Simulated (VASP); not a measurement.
# CO2 (I-42d) in VASP: further runs

CO2 is run at these levels: PBE; tasks: single point.

All numbers are computed with VASP 6.6.1; they aren't measurements. Logs are shortened: lines on timing, memory, paths and dates and some standing lists are left out, and cuts for length are marked.

## 1. The cell of the first run

Symmetry: I-42d, No. 122, tetragonal system. The conventional cell has a = 3.883 Å, b = 3.883 Å, c = 5.862 Å, α = 90.00°, β = 90.00°, γ = 90.00°. Within 1.8 Å of C (site symmetry -4) lie 4 O at 1.37 Å. Within 1.8 Å of O (site symmetry 2) lie 2 C at 1.37 Å.

## 2. Single point, PBE (7.37 Å³/atom)

INCAR

```
SYSTEM = CO2
PREC = Accurate ; ENCUT = 520
EDIFF = 1E-7 ; ISMEAR = 0
SIGMA = 0.01 ; LREAL = .False.
LASPH = .True. ; NELM = 100
ALGO = Normal ; ISIF = 2
LWAVE = .False. ; LCHARG = .False.
GGA = PE ; NBANDS = 25
```

KPOINTS

```
regular mesh
0
Gamma
  8 8 8
  0 0 0
```

POSCAR

```
CO2
1.0
   -1.9416273333      1.9416273333      2.9310578167
    1.9416273333     -1.9416273333      2.9310578167
    1.9416273333      1.9416273333     -2.9310578167
C O
2 4
Direct
    0.0000000000      0.0000000000      0.0000000000
    0.7500000000      0.2500000000      0.5000000000
    0.3750000000      0.2893442463      0.4143442463
    0.7106557537      0.1250000000      0.0856557537
    0.8750000000      0.9606557537      0.5856557537
    0.0393442463      0.6250000000      0.9143442463
```

Potentials or basis: VASP PAW PBE potentials, release 64 (C, O).

Run with:

```
$ cat potpaw_PBE.64/C/POTCAR potpaw_PBE.64/O/POTCAR > POTCAR
$ mpirun -np 1 vasp_std > vasp.out
```

OUTCAR:

```text
SYSTEM = CO2
   PREC = Accurate
   ENCUT = 520
   EDIFF = 1E-7
   ISMEAR = 0
   LREAL = .False.
   LASPH = .True.
   NELM = 100
   ISIF = 2
   GGA = PE

 ion  position               nearest neighbor table
   1  0.000  0.000  0.000-   4 1.37   6 1.37   5 1.37   3 1.37
   2  0.750  0.250  0.500-   3 1.37   5 1.37   4 1.37   6 1.37
   3  0.375  0.289  0.414-   2 1.37   1 1.37
   4  0.711  0.125  0.086-   1 1.37   2 1.37
   5  0.875  0.961  0.586-   2 1.37   1 1.37
   6  0.039  0.625  0.914-   1 1.37   2 1.37

  LATTYP: Found a body centered tetragonal cell.
 ALAT       =     3.8832546666
 C/A-ratio  =     1.5095882544

  Lattice vectors:

 A1 = (  -1.9416273333,   1.9416273333,   2.9310578167)
 A2 = (   1.9416273333,  -1.9416273333,   2.9310578167)
 A3 = (   1.9416273333,   1.9416273333,  -2.9310578167)

Analysis of symmetry for initial positions (statically):
=====================================================================
 Subroutine PRICEL returns:
 Original cell was already a primitive cell.

 Routine SETGRP: Setting up the symmetry group for a
 body centered tetragonal supercell.

 Subroutine GETGRP returns: Found  8 space group operations
 (whereof  4 operations were pure point group operations)
 out of a pool of 16 trial point group operations.

The static configuration has the point symmetry S_4 .
 The point group associated with its full space group is D_2d.

Analysis of symmetry for dynamics (positions and initial velocities):
=====================================================================
 Subroutine PRICEL returns:
 Original cell was already a primitive cell.

 Routine SETGRP: Setting up the symmetry group for a
 body centered tetragonal supercell.

 Subroutine GETGRP returns: Found  8 space group operations
 (whereof  4 operations were pure point group operations)
 out of a pool of 16 trial point group operations.

The dynamic configuration has the point symmetry S_4 .
 The point group associated with its full space group is D_2d.

 Subroutine INISYM returns: Found  8 space group operations
 (whereof  4 operations are pure point group operations),
 and found     1 'primitive' translations

----------------------------------------------------------------------------------------

                                     Primitive cell

  volume of cell :      44.1994

  direct lattice vectors                    reciprocal lattice vectors
    -1.941627333  1.941627333  2.931057817     0.000000000  0.257515946  0.170586877
     1.941627333 -1.941627333  2.931057817     0.257515946  0.000000000  0.170586877
     1.941627333  1.941627333 -2.931057817     0.257515946  0.257515946  0.000000000

  length of vectors
     4.016333319  4.016333319  4.016333319     0.308892126  0.308892126  0.364182544

  position of ions in fractional coordinates (direct lattice)
     0.000000000  0.000000000  0.000000000
     0.750000000  0.250000000  0.500000000
     0.375000000  0.289344246  0.414344246
     0.710655754  0.125000000  0.085655754
     0.875000000  0.960655754  0.585655754
     0.039344246  0.625000000  0.914344246

  ion indices of the primitive-cell ions
   primitive index   ion index
                 1           1
                 2           2
                 3           3
                 4           4
                 5           5
                 6           6

----------------------------------------------------------------------------------------

 KPOINTS: regular mesh

Automatic generation of k-mesh.
 Grid dimensions read from file:
 generate k-points for:    8    8    8

 Generating k-lattice:

  Cartesian coordinates                     Fractional coordinates (reciprocal lattice)
     0.000000000  0.032189493  0.021323360     0.125000000  0.000000000  0.000000000
     0.032189493  0.000000000  0.021323360     0.000000000  0.125000000  0.000000000
     0.032189493  0.032189493  0.000000000     0.000000000  0.000000000  0.125000000

  Length of vectors
     0.038611516  0.038611516  0.045522818

  Shift w.r.t. Gamma in fractional coordinates (k-lattice)
     0.000000000  0.000000000  0.000000000

 Subroutine IBZKPT returns following result:
 ===========================================

 Found     59 irreducible k-points:

 Following reciprocal coordinates:
            Coordinates               Weight
  0.000000  0.000000  0.000000      1.000000
  0.125000  0.000000 -0.000000      8.000000
  0.250000  0.000000 -0.000000      8.000000
  0.375000  0.000000 -0.000000      8.000000
  0.500000  0.000000 -0.000000      4.000000
  0.125000  0.125000 -0.000000      8.000000
[... 16 lines left out ...]
  0.250000  0.125000  0.125000     16.000000
  0.375000  0.125000  0.125000      8.000000
 [... further k-points ...]
   k-points           NKPTS =     59   k-points in BZ     NKDIM =     59   number of bands    NBANDS=     25
   number of dos      NEDOS =    301   number of ions     NIONS =      6
   total plane-waves  NPLWV =  27000
   dimension x,y,z NGX =    30 NGY =   30 NGZ =   30
   dimension x,y,z NGXF=    60 NGYF=   60 NGZF=   60
   ions per type =               2   4
   NGX,Y,Z   is equivalent  to a cutoff of  12.42, 12.42, 12.42 a.u.
   NGXF,Y,Z  is equivalent  to a cutoff of  24.84, 24.84, 24.84 a.u.
 SYSTEM =  CO2
   PREC   = accura    normal or accurate (medium, high low for compatibility)
   ISTART =      0    job   : 0-new  1-cont  2-samecut
   ICHARG =      2    charge: 1-file 2-atom 10-const
   ISPIN  =      1    spin polarized calculation?
   LNONCOLLINEAR =      F non collinear calculations
   LSORBIT =      F    spin-orbit coupling
   LASPH  =      T    aspherical Exc in radial PAW
   ENCUT  =  520.0 eV  38.22 Ry    6.18 a.u.   7.47  7.47  7.47*2*pi/ulx,y,z
   NELM   =    100;   NELMIN=  2; NELMDL= -5     # of ELM steps
   EDIFF  = 0.1E-06   stopping-criterion for ELM
   LREAL  =      F    real-space projection
   EDIFFG = 0.1E-05   stopping-criterion for IOM
   NSW    =      0    number of steps for IOM
   IBRION =     -1    ionic relax: 0-MD 1-quasi-New 2-CG
   NFREE  =      0    steps in history (QN), initial steepest desc. (CG)
   ISIF   =      2    stress and relaxation
   ISYM   =      2    0-nonsym 1-usesym 2-fastsym
   POTIM  = 0.5000    time-step for ionic-motion
   TEBEG  =    0.0;   TEEND  =   0.0 temperature during run
   PSTRESS=    0.0 pullay stress
   NELECT =      32.0000    total number of electrons
   NUPDOWN=      -1.0000    fix difference up-down
   EMIN   =  10.00;   EMAX   =-10.00  energy-range for DOS
   EFERMI =   0.00;   METHOD = LEGACY
   ISMEAR =     0;   SIGMA  =   0.01  broadening in eV -4-tet -1-fermi 0-gaus
   EFERMI_NEDOS =   21; number of points for ismear=-14 and -15
   IALGO  =     38    algorithm
   IMIX   =      4    mixing-type and parameters
     AMIX     =   0.40;   BMIX     =  1.00
     AMIX_MAG =   1.60;   BMIX_MAG =  1.00
  volume/ion in A,a.u.               =       7.37        49.71
  Fermi-wavevector in a.u.,A,eV,Ry     =   1.470007  2.777911 29.401115  2.160921
  Thomas-Fermi vector in A             =   2.585316
   LORBIT       =      0    0 simple, 1 ext, 2 COOP (PROOUT), +10 PAW based schemes
   GGA     = PE    functional components
   LHFCALC =     F    Hartree Fock is set to
   AEXX    =    0.0000 exact exchange contribution
   IVDW    =     0    specifies the selected vdW correction
   LEPSILON=     F    determine dielectric tensor
   LRPA    =     F    only Hartree local field effects (RPA)
 non-spin polarized calculation
 Gauss-broadening in eV      SIGMA  =   0.01
  energy-cutoff  :      520.00
  volume of cell :       44.20
 maximum number of plane-waves:      1211
 NGX is ok and might be reduce to    30

 number of electron      31.9999982 magnetization

 Free energy of the ion-electron system (eV)
  ---------------------------------------------------
  ext. energy  EPLUGINS =         0.00000000
  ---------------------------------------------------
  free energy    TOTEN  =       -43.24261273 eV

  energy without entropy =      -43.24261273  energy(sigma->0) =      -43.24261273

 E-fermi :   2.8945     XC(G=0): -11.3806

 val. band max:        2.8144156782   @ k =   0.5000   0.0000  -0.0000
 cond. band min:      10.6884576428   @ k =   0.0000   0.0000   0.0000
 fundamental gap:      7.8740419646
 Fermi energy:         2.8945480171

 k-point     1 :       0.0000    0.0000    0.0000
  band No.  band energies     occupation
      1     -21.8872      2.00000
      2     -16.4765      2.00000
      3     -16.4765      2.00000
      4     -15.7532      2.00000
      5     -12.2271      2.00000
      6      -7.3429      2.00000
[... 17 lines left out ...]
     24      18.6331      0.00000
     25      18.6331      0.00000

 k-point     2 :       0.1250    0.0000   -0.0000
  band No.  band energies     occupation
      1     -21.7807      2.00000
      2     -16.7354      2.00000
      3     -16.5059      2.00000
      4     -15.9042      2.00000
      5     -11.8752      2.00000
      6      -7.3188      2.00000
[... 17 lines left out ...]
     24      18.5681      0.00000
     25      18.8223      0.00000

 k-point     3 :       0.2500    0.0000   -0.0000
  band No.  band energies     occupation
      1     -21.4812      2.00000
      2     -17.4617      2.00000
      3     -16.5659      2.00000
      4     -16.0694      2.00000
      5     -11.1826      2.00000
      6      -7.2820      2.00000
[... 17 lines left out ...]
     24      18.2311      0.00000
     25      18.9036      0.00000

 k-point     4 :       0.3750    0.0000   -0.0000
  band No.  band energies     occupation
      1     -21.0762      2.00000
      2     -18.2493      2.00000
      3     -16.6125      2.00000
      4     -16.1744      2.00000
      5     -10.6266      2.00000
      6      -7.2190      2.00000
[... 17 lines left out ...]
     24      17.8658      0.00000
     25      18.6193      0.00000

 k-point     5 :       0.5000    0.0000   -0.0000
  band No.  band energies     occupation
      1     -20.8426      2.00000
      2     -18.6262      2.00000
      3     -16.6279      2.00000
      4     -16.2157      2.00000
      5     -10.4287      2.00000
      6      -7.1779      2.00000
[... 17 lines left out ...]
     24      17.7940      0.00000
     25      18.5783      0.00000

 k-point     6 :       0.1250    0.1250   -0.0000
  band No.  band energies     occupation
      1     -21.6092      2.00000
      2     -17.1065      2.00000
      3     -16.5602      2.00000
      4     -16.1016      2.00000
      5     -11.3734      2.00000
      6      -7.3897      2.00000
[... 17 lines left out ...]
     24      18.5395      0.00000
     25      18.7270      0.00000
[... 393 lines left out ...]
 k-point    21 :       0.5000    0.5000   -0.0000
  band No.  band energies     occupation
      1     -19.7864      2.00000
      2     -19.7864      2.00000
      3     -16.5559      2.00000
      4     -16.5559      2.00000
      5      -9.1343      2.00000
      6      -9.1343      2.00000
[... 17 lines left out ...]
     24      17.9982      0.00000
     25      18.6574      0.00000

 k-point    22 :       0.1250    0.1250    0.1250
  band No.  band energies     occupation
      1     -21.2085      2.00000
      2     -17.9635      2.00000
      3     -16.6306      2.00000
      4     -16.1480      2.00000
      5     -10.7317      2.00000
      6      -7.8318      2.00000
[... 17 lines left out ...]
     24      18.3101      0.00000
     25      19.1016      0.00000

 k-point    23 :       0.2500    0.1250    0.1250
  band No.  band energies     occupation
      1     -20.8004      2.00000
      2     -18.6033      2.00000
      3     -16.6862      2.00000
      4     -16.2737      2.00000
      5     -10.1923      2.00000
      6      -7.8852      2.00000
[... 17 lines left out ...]
     24      18.1070      0.00000
     25      18.5271      0.00000

 k-point    24 :       0.3750    0.1250    0.1250
  band No.  band energies     occupation
      1     -20.5495      2.00000
      2     -18.9460      2.00000
      3     -16.7029      2.00000
      4     -16.3271      2.00000
      5      -9.9660      2.00000
      6      -7.8762      2.00000
[... 17 lines left out ...]
     24      17.8813      0.00000
     25      18.5745      0.00000

 [... further k-points ...]

------------------------ aborting loop because EDIFF is reached ----------------------------------------

  FORCE on cell =-STRESS in cart. coord.  units (eV):
  Direction    XX          YY          ZZ          XY          YZ          ZX
  --------------------------------------------------------------------------------------
  -------------------------------------------------------------------------------------
  Total        5.6340773      5.6340773      5.1277520      0.0000000      0.0000000      0.0000000
  in kB      204.2289266    204.2289266    185.8752075      0.0000000      0.0000000      0.0000000
  external PRESSURE =     198.1110202 kB  Pullay stress =       0.0000000 kB

 VOLUME and BASIS-vectors are now :
 -----------------------------------------------------------------------------
  energy-cutoff  :      520.00
  volume of cell :       44.20
      direct lattice vectors                 reciprocal lattice vectors
    -1.941627333  1.941627333  2.931057817     0.000000000  0.257515946  0.170586877
     1.941627333 -1.941627333  2.931057817     0.257515946  0.000000000  0.170586877
     1.941627333  1.941627333 -2.931057817     0.257515946  0.257515946  0.000000000

 POSITION                                       TOTAL-FORCE (eV/Angst)
 -----------------------------------------------------------------------------------
      0.00000      0.00000      0.00000        -0.000000      0.000000      0.000000
     -0.00000      1.94163      1.46553        -0.000000      0.000000      0.000000
      0.63819      0.97081      0.73276         1.005038      0.000000     -0.000000
     -0.97081      1.30344      2.19829        -0.000000     -1.005038      0.000000
      1.30344      0.97081      3.66382        -1.005038      0.000000      0.000000
      2.91244      0.63819     -0.73276        -0.000000      1.005038     -0.000000
 -----------------------------------------------------------------------------------
    total drift:                               -0.000002     -0.000002     -0.000001

  FREE ENERGIE OF THE ION-ELECTRON SYSTEM (eV)
  ---------------------------------------------------
  free  energy   TOTEN  =       -43.2426127264 eV

  energy  without entropy=      -43.2426127264  energy(sigma->0) =      -43.24261273
```

Run time: 35 s. Hardware: 1 thread of Intel Xeon 6975P-C (Granite Rapids), shared host; peak memory 0.19 GiB.

Results:

```
Free energy            : -43.2426 eV
Pressure               : 19.8 GPa
Largest force          : 1.005 eV/Å
Band gap on the k mesh : 7.87 eV (least direct gap 8.36 eV)
```

Forces in eV/Å, atoms in the order of the input:
```
C    0.000  0.000  0.000
C    0.000  0.000  0.000
O    1.005  0.000  0.000
O    0.000 -1.005  0.000
O   -1.005  0.000  0.000
O    0.000  1.005  0.000
```

Caveat: the cell stands under pressure; forces of over 1 eV/Å act on the atoms, so gaps and moduli don't describe the material at rest.

## 3. Single point, PBE (7.60 Å³/atom)

This run uses another cell than the first one, of 7.60 Å³/atom.

Changes to INCAR since step 2:

```diff
@@ -2,3 +2,3 @@
 PREC = Accurate ; ENCUT = 520
-EDIFF = 1E-7 ; ISMEAR = 0
+EDIFF = 1E-6 ; ISMEAR = 0
 SIGMA = 0.01 ; LREAL = .False.
```

KPOINTS

```
Automatic mesh
0
Gamma
  8 8 8
  0 0 0
```

Changes to POSCAR since step 2:

```diff
@@ -2,5 +2,5 @@
 1.0
-   -1.9416273333      1.9416273333      2.9310578167
-    1.9416273333     -1.9416273333      2.9310578167
-    1.9416273333      1.9416273333     -2.9310578167
+   -1.9620670178      1.9620670178      2.9619133244
+    1.9620670178     -1.9620670178      2.9619133244
+    1.9620670178      1.9620670178     -2.9619133244
 C O
```

Potentials or basis: VASP PAW PBE potentials, release 64 (C, O).

Run with:

```
$ cat potpaw_PBE.64/C/POTCAR potpaw_PBE.64/O/POTCAR > POTCAR
$ mpirun -np 1 vasp_std > vasp.out
```

Run time: 31 s. Hardware: 1 thread of Intel Xeon 6975P-C (Granite Rapids), shared host; peak memory 0.19 GiB.

Results (log left out):

| Item | Value |
| --- | --- |
| Free energy | -43.3762 eV |
| Pressure | 9.9 GPa |
| Largest force | 0.513 eV/Å |
| Band gap on the k mesh | 7.76 eV (least direct gap 8.23 eV) |

Forces on the atoms (eV/Å):
```
C    0.000  0.000  0.000
C    0.000  0.000  0.000
O    0.513  0.000  0.000
O    0.000 -0.513  0.000
O   -0.513  0.000  0.000
O    0.000  0.513  0.000
```

Stress tensor (GPa, compression positive):
```
10.23  0.00  0.00
 0.00 10.23  0.00
 0.00  0.00  9.21
```

Levels at points of the mesh, in eV from the valence-band top:
| k point | band 13 | band 14 | band 15 | band 16 | band 17 | band 18 | band 19 | band 20 |
| --- | --- | --- | --- | --- | --- | --- | --- | --- |
| (0.00, 0.00, 0.00) | -1.23 | -0.91 | -0.91 | -0.47 | 7.76 | 9.48 | 9.48 | 9.61 |
| (0.50, 0.00, 0.00) | -1.76 | -1.44 | -0.45 | 0.00 | 8.43 | 9.73 | 9.92 | 10.56 |
| (0.50, 0.50, 0.00) | -0.69 | -0.69 | -0.52 | -0.52 | 9.15 | 9.15 | 10.16 | 10.16 |
| (0.50, 0.50, 0.50) | -2.90 | -2.90 | -0.03 | -0.03 | 9.11 | 9.11 | 10.97 | 10.97 |

Caveat: the cell stands under pressure. A k mesh can miss the band edges.

## 4. Single point, PBE

This run uses another cell than the first one, of 7.84 Å³/atom.

INCAR

```
SYSTEM = CO2
ALGO = Normal ; EDIFF = 1E-6
ENCUT = 520 ; GGA = PE
ISIF = 2 ; ISMEAR = 0
LASPH = .TRUE. ; LCHARG = .FALSE.
LREAL = .FALSE. ; LWAVE = .FALSE.
NBANDS = 25 ; NELM = 80
PREC = Accurate ; SIGMA = 0.01
```

KPOINTS

```
k-points
0
G
  8 8 8
  0 0 0
```

Changes to POSCAR since step 3:

```diff
@@ -2,5 +2,5 @@
 1.0
-   -1.9620670178      1.9620670178      2.9619133244
-    1.9620670178     -1.9620670178      2.9619133244
-    1.9620670178      1.9620670178     -2.9619133244
+   -1.9820894928      1.9820894928      2.9921390174
+    1.9820894928     -1.9820894928      2.9921390174
+    1.9820894928      1.9820894928     -2.9921390174
 C O
```

Run with:

```
$ cat potpaw_PBE.64/C/POTCAR potpaw_PBE.64/O/POTCAR > POTCAR
$ mpirun -np 1 vasp_std > vasp.out
```

Wall time 31 s (1 thread of Intel Xeon 6975P-C (Granite Rapids), shared host); peak memory 0.19 GiB.

Results (log left out):

```yaml
Free_energy: -43.4284 eV
Pressure: 1.4 GPa
Largest_force: 0.077 eV/Å
Band_gap_on_the_k_mesh: 7.64 eV (least direct gap 8.09 eV)
```

Forces on the atoms (eV/Å):
```
C    0.000  0.000  0.000
C    0.000  0.000  0.000
O    0.077  0.000  0.000
O    0.000 -0.077  0.000
O   -0.077  0.000  0.000
O    0.000  0.077  0.000
```

Stress tensor (GPa, compression positive):
```
1.50 0.00 0.00
0.00 1.50 0.00
0.00 0.00 1.18
```

Levels at points of the mesh, in eV from the valence-band top:
```csv
k point,band 12,band 13,band 14,band 15,band 16,band 17,band 18,band 19,band 20,band 21
"(0.00, 0.00, 0.00)",-1.17,-1.17,-0.88,-0.88,-0.44,7.64,9.09,9.20,9.20,12.25
"(0.50, 0.00, 0.00)",-2.23,-1.67,-1.35,-0.41,0.00,8.19,9.40,9.54,10.26,12.35
"(0.50, 0.50, 0.00)",-2.64,-0.65,-0.65,-0.50,-0.50,8.81,8.81,9.86,9.86,11.67
"(0.50, 0.50, 0.50)",-3.09,-2.82,-2.82,-0.01,-0.01,8.88,8.88,10.57,10.57,11.38
```

## 5. Overview

| cell | gap on the mesh (eV) | pressure (GPa) | largest force (eV/Å) |
| --- | --- | --- | --- |
| a = 4.016 Å, angles 122.2, 122.2, 86.3°, 6 atoms | 7.87 | 19.8 | 1.01 |
| a = 4.059 Å, angles 122.2, 122.2, 86.3°, 6 atoms | 7.76 | 9.9 | 0.51 |
| a = 4.100 Å, angles 122.2, 122.2, 86.3°, 6 atoms | 7.64 | 1.4 | 0.08 |

Alike in all rows: task single point; level PBE; potentials or basis VASP PAW PBE potentials, release 64 (C, O); no spin polarisation; k mesh 8 × 8 × 8; cutoff (eV) 520; smearing gaussian 0.01 eV.

Caveats: the cell stands under pressure (at least some runs); forces of over 1 eV/Å act on the atoms, so gaps and moduli don't describe the material at rest (at least some runs).

Absolute energies hang on the potentials; compare differences alone.
